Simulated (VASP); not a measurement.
# Na2S (Fm-3m) in VASP: single point with r2SCAN

Aim: the single point of Na2S with r2SCAN.

Program: VASP 6.6.1. These are calculated values, not measurements. Logs are shortened: lines on timing, memory, paths and dates and some standing lists are left out, and cuts for length are marked.

## Step 1: The cell of the first run

It takes space group Fm-3m (No. 225, cubic). Conventional cell: a = 6.679 Å, b = 6.679 Å, c = 6.679 Å, α = 90.00°, β = 90.00°, γ = 90.00°. Within 3.8 Å of Na (site symmetry -43m) lie 4 S at 2.89 Å and 6 Na at 3.34 Å. S (site symmetry m-3m) has 8 Na at 2.89 Å within 3.8 Å.

## Step 2: Single point, r2SCAN

The input, POSCAR:

```
Na2S
1.0
    3.3394774329      3.3394774329      0.0000000000
   -3.3394774329      3.3394774329      0.0000000000
    0.0000000000      3.3394774329      3.3394774329
Na S
2 1
Direct
    0.2500000000      0.7500000000      0.5000000000
    0.7500000000      0.2500000000      0.5000000000
    0.0000000000      0.0000000000      0.0000000000
```

The input, INCAR.step1:

```
ALGO = Normal
EDIFF = 1E-5
ENCUT = 1250
GGA = PE
GGA_COMPAT = False
ISMEAR = 0
LASPH = True
LCHARG = False
LREAL = False
LWAVE = True
NBANDS = 19
NELM = 120
PREC = Accurate
SIGMA = 0.01
```

The input, INCAR.step2:

```
ALGO = Normal
EDIFF = 1E-6
ENCUT = 1250
GGA_COMPAT = False
ISIF = 2
ISMEAR = 0
ISTART = 1
LASPH = True
LCHARG = False
LMIXTAU = True
LREAL = False
LWAVE = False
METAGGA = R2SCAN
NBANDS = 19
NELM = 120
PREC = Accurate
SIGMA = 0.01
```

The input, KPOINTS:

```
k-points
0
Gamma
  6 6 6
```

Potentials or basis: VASP PAW PBE potentials, release 64 (Na_sv, S).

Started as:

```sh
$ cat potpaw_PBE.64/Na_sv/POTCAR potpaw_PBE.64/S/POTCAR > POTCAR
$ cp INCAR.step1 INCAR
$ mpirun -np 1 vasp_std > vasp.out
$ cp INCAR.step2 INCAR
$ mpirun -np 1 vasp_std > vasp.out
```

OUTCAR:

```text
EDIFF = 1E-6
   ENCUT = 1250
   ISIF = 2
   ISMEAR = 0
   ISTART = 1
   LASPH = True
   LREAL = False
   METAGGA = R2SCAN
   NELM = 120
   PREC = Accurate

 ion  position               nearest neighbor table
   1  0.250  0.750  0.500-
   2  0.750  0.250  0.500-
   3  0.000  0.000  0.000-

  LATTYP: Found a face centered cubic cell.
 ALAT       =     6.6789548658

  Lattice vectors:

 A1 = (   0.0000000000,   3.3394774329,   3.3394774329)
 A2 = (   3.3394774329,   0.0000000000,   3.3394774329)
 A3 = (   3.3394774329,   3.3394774329,   0.0000000000)

Analysis of symmetry for initial positions (statically):
=====================================================================
 Subroutine PRICEL returns:
 Original cell was already a primitive cell.

 Routine SETGRP: Setting up the symmetry group for a
 face centered cubic supercell.

 Subroutine GETGRP returns: Found 48 space group operations
 (whereof 48 operations were pure point group operations)
 out of a pool of 48 trial point group operations.

The static configuration has the point symmetry O_h .

Analysis of symmetry for dynamics (positions and initial velocities):
=====================================================================
 Subroutine PRICEL returns:
 Original cell was already a primitive cell.

 Routine SETGRP: Setting up the symmetry group for a
 face centered cubic supercell.

 Subroutine GETGRP returns: Found 48 space group operations
 (whereof 48 operations were pure point group operations)
 out of a pool of 48 trial point group operations.

The dynamic configuration has the point symmetry O_h .

 Subroutine INISYM returns: Found 48 space group operations
 (whereof 48 operations are pure point group operations),
 and found     1 'primitive' translations

----------------------------------------------------------------------------------------

                                     Primitive cell

  volume of cell :      74.4844

  direct lattice vectors                    reciprocal lattice vectors
     3.339477433  3.339477433  0.000000000     0.149724024  0.149724024 -0.149724024
    -3.339477433  3.339477433  0.000000000    -0.149724024  0.149724024 -0.149724024
     0.000000000  3.339477433  3.339477433     0.000000000  0.000000000  0.299448048

  length of vectors
     4.722734277  4.722734277  4.722734277     0.259329617  0.259329617  0.299448048

  position of ions in fractional coordinates (direct lattice)
     0.250000000  0.750000000  0.500000000
     0.750000000  0.250000000  0.500000000
     0.000000000  0.000000000  0.000000000

  ion indices of the primitive-cell ions
   primitive index   ion index
                 1           1
                 2           2
                 3           3

----------------------------------------------------------------------------------------

 KPOINTS: k-points

Automatic generation of k-mesh.
 Grid dimensions read from file:
 generate k-points for:    6    6    6

 Generating k-lattice:

  Cartesian coordinates                     Fractional coordinates (reciprocal lattice)
     0.024954004  0.024954004 -0.024954004     0.166666667  0.000000000  0.000000000
    -0.024954004  0.024954004 -0.024954004     0.000000000  0.166666667  0.000000000
     0.000000000  0.000000000  0.049908008     0.000000000  0.000000000  0.166666667

  Length of vectors
     0.043221603  0.043221603  0.049908008

  Shift w.r.t. Gamma in fractional coordinates (k-lattice)
     0.000000000  0.000000000  0.000000000

 Subroutine IBZKPT returns following result:
 ===========================================

 Found     16 irreducible k-points:

 Following reciprocal coordinates:
            Coordinates               Weight
  0.000000  0.000000  0.000000      1.000000
  0.166667  0.000000  0.000000      8.000000
  0.333333  0.000000  0.000000      8.000000
  0.500000  0.000000  0.000000      4.000000
  0.166667  0.166667  0.000000     12.000000
  0.333333  0.166667  0.000000     24.000000
[... 8 lines left out ...]
  0.500000  0.333333  0.166667     24.000000
  0.500000  0.500000  0.166667     12.000000
   k-points           NKPTS =     16   k-points in BZ     NKDIM =     16   number of bands    NBANDS=     19
   number of dos      NEDOS =    301   number of ions     NIONS =      3
   total plane-waves  NPLWV = 157464
   dimension x,y,z NGX =    54 NGY =   54 NGZ =   54
   dimension x,y,z NGXF=   108 NGYF=  108 NGZF=  108
   ions per type =               2   1
   NGX,Y,Z   is equivalent  to a cutoff of  19.01, 19.01, 19.01 a.u.
   NGXF,Y,Z  is equivalent  to a cutoff of  38.02, 38.02, 38.02 a.u.
 SYSTEM =  unknown system
   PREC   = accura    normal or accurate (medium, high low for compatibility)
   ISTART =      1    job   : 0-new  1-cont  2-samecut
   ICHARG =      0    charge: 1-file 2-atom 10-const
   ISPIN  =      1    spin polarized calculation?
   LNONCOLLINEAR =      F non collinear calculations
   LSORBIT =      F    spin-orbit coupling
   LASPH  =      T    aspherical Exc in radial PAW
   ENCUT  = 1250.0 eV  91.87 Ry    9.59 a.u.  13.61 13.61 13.61*2*pi/ulx,y,z
   NELM   =    120;   NELMIN=  2; NELMDL=  0     # of ELM steps
   EDIFF  = 0.1E-05   stopping-criterion for ELM
   LREAL  =      F    real-space projection
   EDIFFG = 0.1E-04   stopping-criterion for IOM
   NSW    =      0    number of steps for IOM
   IBRION =     -1    ionic relax: 0-MD 1-quasi-New 2-CG
   NFREE  =      0    steps in history (QN), initial steepest desc. (CG)
   ISIF   =      2    stress and relaxation
   ISYM   =      2    0-nonsym 1-usesym 2-fastsym
   POTIM  = 0.5000    time-step for ionic-motion
   TEBEG  =    0.0;   TEEND  =   0.0 temperature during run
   PSTRESS=    0.0 pullay stress
   NELECT =      24.0000    total number of electrons
   NUPDOWN=      -1.0000    fix difference up-down
   EMIN   =  10.00;   EMAX   =-10.00  energy-range for DOS
   EFERMI =   0.00;   METHOD = LEGACY
   ISMEAR =     0;   SIGMA  =   0.01  broadening in eV -4-tet -1-fermi 0-gaus
   EFERMI_NEDOS =   21; number of points for ismear=-14 and -15
   IALGO  =     38    algorithm
   IMIX   =      4    mixing-type and parameters
     AMIX     =   0.40;   BMIX     =  1.00
     AMIX_MAG =   1.60;   BMIX_MAG =  1.00
  volume/ion in A,a.u.               =      24.83       167.55
  Fermi-wavevector in a.u.,A,eV,Ry     =   1.122337  2.120910 17.138457  1.259641
  Thomas-Fermi vector in A             =   2.258997
   LORBIT       =      0    0 simple, 1 ext, 2 COOP (PROOUT), +10 PAW based schemes
   METAGGA = R2SCAN    functional components
   LHFCALC =     F    Hartree Fock is set to
   AEXX    =    0.0000 exact exchange contribution
   IVDW    =     0    specifies the selected vdW correction
   LEPSILON=     F    determine dielectric tensor
   LRPA    =     F    only Hartree local field effects (RPA)
 non-spin polarized calculation
 Gauss-broadening in eV      SIGMA  =   0.01
  energy-cutoff  :     1250.00
  volume of cell :       74.48
 maximum number of plane-waves:      7507
   NGX = 27   NGY = 27   NGZ = 27

 number of electron      23.9999992 magnetization

 Free energy of the ion-electron system (eV)
  ---------------------------------------------------
  ext. energy  EPLUGINS =         0.00000000
  ---------------------------------------------------
  free energy    TOTEN  =       -18.89641906 eV

  energy without entropy =      -18.89641906  energy(sigma->0) =      -18.89641906

 E-fermi :   0.0301     XC(G=0):  -7.8542

 val. band max:       -0.1024898765   @ k =   0.0000   0.0000   0.0000
 cond. band min:       2.7262770084   @ k =   0.0000   0.0000   0.0000
 fundamental gap:      2.8287668849
 Fermi energy:         0.0300951666

 k-point     1 :       0.0000    0.0000    0.0000
  band No.  band energies     occupation
      1     -52.8474      2.00000
      2     -52.8395      2.00000
      3     -23.2859      2.00000
      4     -23.2859      2.00000
      5     -23.2859      2.00000
      6     -23.2454      2.00000
[... 11 lines left out ...]
     18       9.6627      0.00000
     19      11.4348      0.00000

 k-point     2 :       0.1667    0.0000    0.0000
  band No.  band energies     occupation
      1     -52.8469      2.00000
      2     -52.8401      2.00000
      3     -23.2841      2.00000
      4     -23.2834      2.00000
      5     -23.2834      2.00000
      6     -23.2494      2.00000
[... 11 lines left out ...]
     18       9.1982      0.00000
     19      10.7851      0.00000

 k-point     3 :       0.3333    0.0000    0.0000
  band No.  band energies     occupation
      1     -52.8454      2.00000
      2     -52.8415      2.00000
      3     -23.2790      2.00000
      4     -23.2763      2.00000
      5     -23.2763      2.00000
      6     -23.2590      2.00000
[... 11 lines left out ...]
     18      10.0868      0.00000
     19      10.6555      0.00000

 k-point     4 :       0.5000    0.0000    0.0000
  band No.  band energies     occupation
      1     -52.8434      2.00000
      2     -52.8434      2.00000
      3     -23.2723      2.00000
      4     -23.2680      2.00000
      5     -23.2670      2.00000
      6     -23.2670      2.00000
[... 11 lines left out ...]
     18      11.7391      0.00000
     19      11.7391      0.00000

 k-point     5 :       0.1667    0.1667    0.0000
  band No.  band energies     occupation
      1     -52.8461      2.00000
      2     -52.8408      2.00000
      3     -23.2903      2.00000
      4     -23.2758      2.00000
      5     -23.2744      2.00000
      6     -23.2599      2.00000
[... 11 lines left out ...]
     18      10.3657      0.00000
     19      11.6242      0.00000
[... 158 lines left out ...]
      2     -52.8421      2.00000
      3     -23.3054      2.00000
      4     -23.2943      2.00000
      5     -23.2943      2.00000
      6     -23.2398      2.00000
[... 11 lines left out ...]
     18      11.7919      0.00000
     19      12.2495      0.00000

 k-point    14 :       0.3333    0.3333    0.1667
  band No.  band energies     occupation
      1     -52.8447      2.00000
      2     -52.8421      2.00000
      3     -23.2952      2.00000
      4     -23.2878      2.00000
      5     -23.2789      2.00000
      6     -23.2552      2.00000
[... 11 lines left out ...]
     18      11.3667      0.00000
     19      12.3649      0.00000

 k-point    15 :       0.5000    0.3333    0.1667
  band No.  band energies     occupation
      1     -52.8434      2.00000
      2     -52.8434      2.00000
      3     -23.2974      2.00000
      4     -23.2935      2.00000
      5     -23.2673      2.00000
      6     -23.2672      2.00000
[... 11 lines left out ...]
     18      10.8882      0.00000
     19      12.3136      0.00000

 k-point    16 :       0.5000    0.5000    0.1667
  band No.  band energies     occupation
      1     -52.8441      2.00000
      2     -52.8428      2.00000
      3     -23.3032      2.00000
      4     -23.2966      2.00000
      5     -23.2807      2.00000
      6     -23.2535      2.00000
[... 11 lines left out ...]
     18      11.4993      0.00000
     19      12.1041      0.00000

------------------------ aborting loop because EDIFF is reached ----------------------------------------

  FORCE on cell =-STRESS in cart. coord.  units (eV):
  Direction    XX          YY          ZZ          XY          YZ          ZX
  --------------------------------------------------------------------------------------
  -------------------------------------------------------------------------------------
  Total       -0.9508768     -0.9508768     -0.9508768     -0.0000000     -0.0000000      0.0000000
  in kB      -20.4535777    -20.4535777    -20.4535777     -0.0000000     -0.0000000      0.0000000
  external PRESSURE =     -20.4535777 kB  Pullay stress =       0.0000000 kB

 VOLUME and BASIS-vectors are now :
 -----------------------------------------------------------------------------
  energy-cutoff  :     1250.00
  volume of cell :       74.48
      direct lattice vectors                 reciprocal lattice vectors
     3.339477433  3.339477433  0.000000000     0.149724024  0.149724024 -0.149724024
    -3.339477433  3.339477433  0.000000000    -0.149724024  0.149724024 -0.149724024
     0.000000000  3.339477433  3.339477433     0.000000000  0.000000000  0.299448048

 POSITION                                       TOTAL-FORCE (eV/Angst)
 -----------------------------------------------------------------------------------
     -1.66974      5.00922      1.66974        -0.000000      0.000000     -0.000000
      1.66974      5.00922      1.66974        -0.000000     -0.000000      0.000000
      0.00000      0.00000      0.00000         0.000000      0.000000      0.000000
 -----------------------------------------------------------------------------------
    total drift:                               -0.000000     -0.000000     -0.000000

  FREE ENERGIE OF THE ION-ELECTRON SYSTEM (eV)
  ---------------------------------------------------
  free  energy   TOTEN  =       -18.8964190615 eV

  energy  without entropy=      -18.8964190615  energy(sigma->0) =      -18.89641906
```

It took 8.7 min on 1 thread of AMD EPYC 7R43 (Zen 3), shared host; peak memory 0.41 GiB.

Results:

```
Free energy            : -18.8964 eV
Pressure               : -2.0 GPa
Band gap on the k mesh : 2.83 eV
```

Levels at points of the mesh, in eV from the valence-band top:
```tsv
k point	band 9	band 10	band 11	band 12	band 13	band 14	band 15	band 16
(0.00, 0.00, 0.00)	-10.49	0.00	0.00	0.00	2.83	8.18	8.18	8.18
(0.50, 0.00, 0.00)	-10.28	-1.52	-0.13	-0.13	5.21	6.66	7.53	7.53
(0.50, 0.50, 0.00)	-10.22	-1.35	-0.44	-0.44	4.15	6.53	8.80	10.11
```

Caveat: the PAW data sets were made with another functional, which shifts forces and pressure a little.
